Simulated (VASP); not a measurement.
Write the native input for VASP 6.6.1 that does the following.

- Task: single point
- Functional: LDA
- Potentials or basis: VASP PAW LDA potentials, release 64 (Be, H)
- Cutoff: 520 eV
- k mesh: 4 × 4 × 3
- Occupations: gaussian, width 0.1 eV
- Spin: no spin polarisation
- Dipole correction: no
- Further INCAR settings: LREAL = Auto; ALGO = Normal; EDIFF = 1e-06; NBANDS = 30

The structure of Be16H (a cell with a defect) lies in POSCAR:

```
Be16H
1.0
   -2.2900000000     -3.9663960000      0.0000000000
    3.4350000000     -1.9831980000      0.0000000000
    0.0000000000      0.0000000000      7.1768600000
Be H
16 1
Direct
    0.7498094181      0.4980208347     -0.0017807230
    0.5120064788      0.3357388170      0.2448439847
    0.7498085194      0.4974321716      0.5023136859
    0.5005814660      0.3329716324      0.7494195233
    0.5016589358     -0.0022110734     -0.0016732944
    0.2498131317      0.8292955085      0.2465590802
    0.5073095220     -0.0076020945      0.5060557124
    0.2498101196      0.8380268338      0.7530093941
    0.2498109355      0.5002329090     -0.0048897429
   -0.0123842989      0.3357592301      0.2448396653
    0.2498127649      0.5117540703      0.5047506848
   -0.0009639575      0.3329745378      0.7494191053
   -0.0020397825     -0.0022087633     -0.0016742698
    0.7498060379      0.8269423076      0.2509877579
   -0.0076831713     -0.0076036281      0.5060547370
    0.7498092820      0.8255532040      0.7541771750
    0.2498063756      0.1821003203      0.3345372489
```

The input as run:

INCAR

```
SYSTEM = Be16H
PREC     = Accurate       ! precision mode
ENCUT    = 520            ! plane-wave cutoff, eV
EDIFF    = 1E-6           ! SCF threshold, eV
ISMEAR   = 0              ! smearing method
SIGMA    = 0.1            ! smearing width, eV
LREAL    = Auto         
LASPH    = .True.         ! aspherical terms in the spheres
NELM     = 100            ! most SCF steps
ALGO     = Normal         ! electronic algorithm
ISIF     = 2              ! what is computed and relaxed
LWAVE    = .False.        ! write WAVECAR
LCHARG   = .False.        ! write CHGCAR
NBANDS   = 30             ! bands
```

KPOINTS

```
Automatic mesh
0
Gamma
  4 4 3
  0 0 0
```

Potentials or basis: VASP PAW LDA potentials, release 64 (Be, H).

Launch:

```console
$ cat potpaw_LDA.64/Be/POTCAR potpaw_LDA.64/H/POTCAR > POTCAR
$ mpirun -np 1 vasp_std > vasp.out
```

Results of the run:

```yaml
Pressure: -4.9 GPa
Largest_force: 0.583 eV/Å
```

Caveat: the k points lie up to 0.40 Å⁻¹ apart.

Run time: 57 s on 1 thread of Intel(R) Xeon(R) 6975P-C (Granite Rapids), with other jobs on the host, peak memory 0.23 GiB.
